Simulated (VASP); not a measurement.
Set up this calculation in VASP 6.6.1, as the native input.

```yaml
Task: single point
Functional: PBE
Dispersion: D3(BJ)
Potentials_or_basis: VASP PAW PBE potentials, release 64 (H, Si, F)
Cutoff: 520 eV
k_mesh: 1 × 1 × 1
Occupations: fermi-dirac, width 0.02 eV
Spin: no spin polarisation
Dipole_correction: no
Further_INCAR_settings: ALGO = Normal; EDIFF = 1e-06; NBANDS = 88
```

The structure of SiH2F4 lies in POSCAR:

```
SiH2F4
1.0
    8.1230960000      0.0000000000      0.0000000000
    0.0000000000      8.1230960000      0.0000000000
    0.0000000000      0.0000000000      8.1230960000
H Si F
8 4 16
Direct
    0.1822457841      0.0544127510      0.8944126722
    0.2355136514      0.0371779430      0.9650753851
    0.6597484506      0.2888923140      0.4515273487
    0.6163659767      0.2090582212      0.4253796828
    0.9204249217      0.6133252642      0.1673253646
    0.9737420314      0.6233830057      0.0914060353
    0.2466301026      0.6940580291      0.0341495410
    0.2766556003      0.7730180709      0.0767318274
    0.5957826917      0.4194336741      0.9486161434
    0.5889872531      0.8461059675      0.6064805833
    0.1983849508      0.3152861914      0.3402151101
    0.0828624948      0.8384980308      0.5702013124
    0.7094216294      0.4368654513      0.7889972001
    0.4184980702      0.3796705099      0.8727460564
    0.6528175957      0.2717683012      1.0560136185
    0.6015194207      0.5737221375      1.0706755158
    0.6932455310      0.9729049121      0.7053714495
    0.6916451560      0.6955106772      0.5437581927
    0.4593199440      0.7733381459      0.7331564221
    0.5209466932      0.9457108472      0.4556637026
    0.2774434772      0.1429381113      0.2886830342
    0.2468024507      0.3561819287      0.5201465057
    0.2616736279      0.4584705142      0.2224521291
    0.0019327606      0.3070873470      0.3129225606
    0.1638291607      1.0028811675      0.6231121730
   -0.0263815668      0.7373050866      0.6990930552
   -0.0323768179      0.8801447133      0.4238901030
    0.2084550029      0.7052606543      0.5057061987
```

One way to write it, as run:

INCAR

```
PREC = Accurate
ENCUT = 520
EDIFF = 1E-6
ISMEAR = -1
SIGMA = 0.02
LREAL = False
LASPH = True
NELM = 120
ALGO = Normal
ISIF = 2
LWAVE = False
LCHARG = False
GGA = PE
IVDW = 12
NBANDS = 88
GGA_COMPAT = False
```

KPOINTS

```
Automatic mesh
0
Gamma
  1 1 1
```

Potentials or basis: VASP PAW PBE potentials, release 64 (H, Si, F).

Run with:

```console
$ cat potpaw_PBE.64/H/POTCAR potpaw_PBE.64/Si/POTCAR potpaw_PBE.64/F/POTCAR > POTCAR
$ mpirun -np 1 vasp_gam > vasp.out
```

Results of the run:

The pressure is 0.5 GPa, the largest force is 2.337 eV/Å and the dispersion energy per atom is -0.037 eV.

Caveat: the k points lie up to 0.77 Å⁻¹ apart.

It took 2.2 min on 1 thread of Intel Xeon 8481C, on a shared host, peak memory 0.47 GiB.
